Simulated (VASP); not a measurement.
The system is Zn8Se5S3.

```xyz
64
Lattice="11.0561 0.0000 0.0000 0.0000 11.0561 0.0000 0.0000 0.0000 11.0561" Properties=species:S:1:pos:R:3 pbc="T T T"
Zn    0.0312   11.0324   11.0533
Zn    0.0272   11.0425    5.5154
Zn    0.0024    5.5628    0.0124
Zn   11.0505    5.5301    5.4916
Zn    5.5037   11.0398   11.0501
Zn    5.5365   11.0477    5.5879
Zn    5.5139    5.5103   11.0552
Zn    5.5356    5.5212    5.5153
Zn    2.7656    2.7696    0.0156
Zn    2.7427    2.7294    5.5266
Zn    2.7739    8.2784   11.0304
Zn    2.7405    8.2743    5.5197
Zn    8.2837    2.7257   11.0260
Zn    8.2950    2.7625    5.5694
Zn    8.2771    8.3067    0.0241
Zn    8.2506    8.2919    5.5108
Zn    2.7256   11.0321    2.7590
Zn    2.7706    0.0189    8.2850
Zn    2.7787    5.5136    2.7528
Zn    2.7817    5.5067    8.3137
Zn    8.2445    0.0074    2.7585
Zn    8.2969    0.0383    8.2638
Zn    8.2564    5.5410    2.7693
Zn    8.2917    5.5270    8.2979
Zn   11.0146    2.7453    2.7458
Zn   11.0511    2.7765    8.3104
Zn    0.0074    8.2788    2.7679
Zn    0.0035    8.2869    8.3112
Zn    5.5345    2.7689    2.7505
Zn    5.5687    2.7622    8.3018
Zn    5.5380    8.2863    2.7829
Zn    5.4950    8.3160    8.3023
S     1.4025    1.4179    1.3931
S     6.9549    1.3981    1.4089
S     6.8912    1.3779    6.9227
S     6.9113    6.9158    1.3959
S     4.1097    4.1652    6.8903
S     4.1857    9.6769    6.8889
S     4.1569    6.9000    4.1596
S     4.1239    6.9346    9.6821
S     9.6701    1.3831    4.1482
S     9.6874    1.4168    9.6525
S     9.7094    6.9339    4.1558
S     9.6743    6.8815    9.6278
Se    1.3702    1.3828    6.8932
Se    1.3883    6.9233    1.4005
Se    1.3768    6.9485    6.9214
Se    6.9122    6.9197    6.9160
Se    4.1489    4.1534    1.3862
Se    4.1472    9.6823    1.4046
Se    9.6725    4.1584    1.3649
Se    9.7093    4.1500    6.9174
Se    9.6845    9.6538    1.3705
Se    9.6721    9.7055    6.9335
Se    4.1676    1.3572    4.1305
Se    4.1529    1.3971    9.6581
Se    1.4087    4.1589    4.1760
Se    1.4033    4.1369    9.6524
Se    1.3822    9.6700    4.1514
Se    1.3651    9.6994    9.6450
Se    6.9337    4.1303    4.1484
Se    6.8997    4.1546    9.6906
Se    6.9355    9.6958    4.1372
Se    6.9329    9.6835    9.6926
```

| Quantity | Value |
| --- | --- |
| Program | VASP 6.6.1 |
| Task | relaxation of volume and atoms at fixed shape |
| Functional | PBEsol |
| Potentials or basis | VASP PAW PBE potentials, release 64 (Zn, S, Se) |
| Cutoff | 500 eV |
| k mesh | 1 × 1 × 1, shifted |
| Occupations | fermi-dirac, width 0.05 eV |
| Spin | no spin polarisation |

At the start: pressure 0.6 GPa; volume 21.12 Å³/atom.

Q: How do energy, volume and symmetry change on relaxing?

A: Over 10 steps the energy falls by 18.3 meV/atom and the volume is 21.18 Å³/atom (+0.3 %); space group P1 (No. 1, to 0.1 Å) before, P2 (No. 3, to 0.1 Å).

The path:
```
step  energy change (eV)  largest force (eV/Å)  pressure (GPa)  volume (Å³)
   1              0.0000                1.0225            0.63      1351.49
   2             -0.7551                0.5512           -0.44      1367.78
   3             -0.9542                0.3090           -1.19      1381.44
   4             -1.1175                0.1762            0.35      1349.80
   5             -1.1203                0.1844            0.17      1353.28
   6             -1.1519                0.1073            0.07      1354.94
   7             -1.1600                0.0807            0.00      1356.29
   8             -1.1660                0.0506           -0.01      1356.42
   9             -1.1684                0.0429           -0.02      1356.56
  10             -1.1704                0.0265            0.02      1355.82
```

Final structure:
```xyz
64
Lattice="11.0680 0.0000 0.0000 0.0000 11.0680 0.0000 0.0000 0.0000 11.0680" Properties=species:S:1:pos:R:3 pbc="T T T"
Zn    0.0047    0.0808   11.0668
Zn   11.0207    0.0429    5.4790
Zn   11.0255    5.5754   11.0291
Zn   11.0302    5.5804    5.4809
Zn    5.5956    0.0414    0.0532
Zn    5.5506   11.0512    5.6414
Zn    5.5432    5.6294   11.0642
Zn    5.4562    5.5191    5.5356
Zn    2.7199    2.7310    0.0557
Zn    2.8178    2.8225    5.5821
Zn    2.8158    8.2642   11.0113
Zn    2.8695    8.3094    5.5342
Zn    8.2977    2.6869   11.0627
Zn    8.3015    2.6814    5.5373
Zn    8.2894    8.2293    0.0107
Zn    8.3294    8.2643    5.4941
Zn    2.7118    0.0394    2.7169
Zn    2.8200   11.0146    8.2395
Zn    2.8202    5.5766    2.8226
Zn    2.8735    5.5214    8.3016
Zn    8.2953    0.0846    2.7649
Zn    8.2943    0.0994    8.3119
Zn    8.2877    5.6121    2.7648
Zn    8.3335    5.5781    8.3443
Zn   11.0513    2.6968    2.7714
Zn   11.0300    2.7308    8.3591
Zn   11.0207    8.2700    2.8094
Zn   11.0188    8.2678    8.3530
Zn    5.6081    2.7260    2.7206
Zn    5.5471    2.7971    8.2054
Zn    5.5448    8.2172    2.7840
Zn    5.4531    8.3223    8.3108
S     1.3470    1.3883    1.3868
S     6.9496    1.3835    1.3773
S     6.9153    1.3894    6.9205
S     6.9130    6.9201    1.3858
S     4.1645    4.1614    6.9132
S     4.1683    9.6667    6.9123
S     4.1703    6.9150    4.1680
S     4.1667    6.9164    9.6661
S     9.6642    1.3848    4.1335
S     9.6738    1.3827    9.6985
S     9.6625    6.9157    4.1343
S     9.6630    6.9222    9.6998
Se    1.3800    1.3838    6.9127
Se    1.3892    6.9197    1.3841
Se    1.4095    6.9187    6.9213
Se    6.8838    6.9191    6.9195
Se    4.1733    4.1613    1.3820
Se    4.1644    9.6690    1.3880
Se    9.6623    4.1428    1.3803
Se    9.6752    4.1421    6.9143
Se    9.6700    9.7000    1.3774
Se    9.6630    9.7010    6.9209
Se    4.1712    1.3726    4.1603
Se    4.1674    1.3900    9.6689
Se    1.3798    4.1422    4.1417
Se    1.3934    4.1600    9.6835
Se    1.3879    9.6752    4.1545
Se    1.3844    9.6943    9.6808
Se    6.9258    4.1508    4.1599
Se    6.9133    4.1500    9.6903
Se    6.9148    9.6936    4.1459
Se    6.9235    9.6842    9.6812
```

Caveat: the PAW data sets were made with another functional, which shifts forces and pressure a little.

The PBEsol cell relaxation behind this (64 atoms in its input) needed 44 min of wall time on 4 MPI ranks of Intel Xeon Platinum 8259CL (Skylake/Cascade Lake). Launch command: `mpirun -np 4 vasp_std > vasp.out`. The host was shared with other jobs, which can slow a run.
